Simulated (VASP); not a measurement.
The system is Ag.

```xyz
1
Lattice="0.0000 2.0427 2.0427 2.0427 0.0000 2.0427 2.0427 2.0427 0.0000" Properties=species:S:1:pos:R:3 pbc="T T T"
Ag    0.0000    0.0000    0.0000
```

| Quantity | Value |
| --- | --- |
| Program | VASP 6.6.1 |
| Task | relaxation of cell and atoms |
| Functional | LDA |
| Potentials or basis | VASP PAW LDA potentials, release 64 (Ag) |
| Cutoff | 500 eV |
| k mesh | 7 × 7 × 7 |
| Occupations | gaussian, width 0.05 eV |
| Spin | no spin polarisation |

At the start: pressure -7.5 GPa; volume 17.05 Å³/atom.

Problem. How do energy, volume and symmetry change on relaxing?

Solution. Over 3 steps the energy falls by 26.7 meV/atom and the volume is 15.99 Å³/atom (-6.2 %); space group Fm-3m (No. 225, to 0.1 Å) before and after.

The path:
```
step  energy change (eV)  largest force (eV/Å)  pressure (GPa)  volume (Å³)
   1              0.0000                0.0000           -7.49        17.05
   2             -0.0055                0.0000            8.68        15.16
   3             -0.0267                0.0000           -0.07        15.99
```

Final structure:
```yaml
crystal:
  lattice:
    - [0.00000, 1.99976, 1.99976]
    - [1.99976, 0.00000, 1.99976]
    - [1.99976, 1.99976, 0.00000]
  atoms:
    - { symbol: Ag, position: [0.00000, 0.00000, 0.00000] }
```

Caveat: the k points lie up to 0.39 Å⁻¹ apart in the final cell, too coarse for converged energies and pressures of a metal.

Timing: the LDA cell relaxation behind this took 6.4 s on one MPI rank of AMD EPYC 7R13 (Zen 3). Launch command: `mpirun -np 1 vasp_std > vasp.out`. The host was shared with other jobs.
